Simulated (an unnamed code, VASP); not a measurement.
# P in VASP and in the unnamed code

File INCAR:

```
ALGO = Normal
EDIFF = 1E-6
ENCUT = 520
GGA = PS
ISIF = 2
ISMEAR = 0
IVDW = 12
LASPH = T
LCHARG = F
LREAL = F
LWAVE = F
NBANDS = 8
NELM = 100
PREC = Accurate
SIGMA = 0.15
```

KPOINTS

```
k-points
0
Gamma
  12 12 12
```

File POSCAR:

```
P
1.0
    4.2088112845      0.0000000000      0.0000000000
    0.0000000000      4.2088112845      0.0000000000
    0.0000000000      0.0000000000      4.3780000000
P
1
Direct
    0.0000000000      0.0000000000      0.0000000000
```

Input for the unnamed code:

```yaml
crystal:
  lattice:
    - [4.2088112845, 0.0, 0.0]
    - [0.0, 4.2088112845, 0.0]
    - [0.0, 0.0, 4.378]
  atoms:
    - { symbol: P, position: [0.0, 0.0, 0.0] }
basis:
  ecutwfc: 420
kpoints:
  mp_grid: { grid: [12, 12, 12] }
hamiltonian:
  xc: pbesol
  dispersion: d3bj
scf:
  occupations: { method: gaussian, width: 0.15 }
output:
  forces: true
  stress: true
  eigenvalues: true
```

Change from the starting cell: strain -0.015 along x and y, +0.000 along z, atoms carried along.

Alike in both runs: task single point; functional PBEsol; dispersion D3(BJ); k mesh 12 × 12 × 12; occupations gaussian, width 0.15 eV; no spin polarisation.

|  | VASP | unnamed code |
| --- | --- | --- |
| version | VASP 6.6.1 | unnamed code |
| potentials or method | VASP PAW PBE potentials, release 64 (P) | scalar-relativistic, plane waves, PAW |
| plane-wave cutoff (eV) | 520 | 420 |
| valence electrons in the cell | 5 | 5 |

|  | VASP | unnamed code | unnamed code less VASP |
| --- | --- | --- | --- |
| gap on the k mesh at the Fermi level (eV) | none | none | - |
| pressure (GPa) | -4.3 | -4.3 | +0.01 |
| traceless stress, the component that is largest in VASP (GPa) | 0.47 | 0.47 | 0.000 |

VASP's potentials were made for PBE, not for PBEsol. A gap of «none» marks a metal or a gap that the smearing closes.

Cost of the runs:

|  | VASP | unnamed code |
| --- | --- | --- |
| wall time | not given | 4.9 s |
| run on | 1 core | 1 thread |
| processor | Intel Xeon 6975P-C (Granite Rapids) | Arm Neoverse V2 |
| launch command | `mpirun -np 1 vasp_std > vasp.out` | `dft run input.yaml --threads 1 --pin off --max-ram 2560MiB --backend cpu --events-out ev --progress --plain --runs-dir out` |

Each time is that of a single run on a host shared with other jobs, which can slow it. A time includes anything else that the run computed. The unnamed code was a development build.
